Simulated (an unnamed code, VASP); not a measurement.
## MgSe: VASP beside the unnamed code

```xyz
4
Lattice="4.2355 0.0000 0.0000 -2.1177 3.6680 0.0000 0.0000 0.0000 6.8394" Properties=species:S:1:pos:R:3 pbc="T T T"
Mg    2.1177    1.2227    3.4081
Mg    0.0000    2.4454    6.8278
Se    2.1177    1.2227    5.9960
Se    0.0000    2.4454    2.5763
```

Change from the starting cell: volume scaled by 1.01.

Alike in both runs: task single point; functional PBE; k mesh 7 × 7 × 4; occupations fermi-dirac, width 0.01 eV; no spin polarisation.

|  | VASP | unnamed code |
| --- | --- | --- |
| version | VASP 6.6.1 | unnamed code |
| potentials or method | VASP PAW PBE potentials, release 64 (Mg, Se), cutoff 600 eV | all-electron LAPW, scalar-relativistic |

|  | VASP | unnamed code | unnamed code less VASP |
| --- | --- | --- | --- |
| gap on the k mesh at the Fermi level (eV) | 2.62 | 2.62 | +0.003 |
| pressure (GPa) | 0.6 | 0.6 | +0.04 |
| rms of the force components (eV/Å) | 0.005 | 0.006 | +0.0003 |

Atom by atom the forces differ by 0.000 eV/Å (rms over components). The unnamed code ran all-electron here, and VASP with PAW potentials.

Time and hardware:

- unnamed code: 46 s of wall time on 1 thread of an Arm Neoverse V2, started by `dft run input.yaml --threads 1 --pin off --max-ram 6144MiB --backend cpu --events-out ev --progress --plain --runs-dir out`.

Each run was timed once on a host shared with other jobs, which can slow it. A run may also have computed things that aren't shown. The unnamed code was a development build. These times show the scale of the cost.
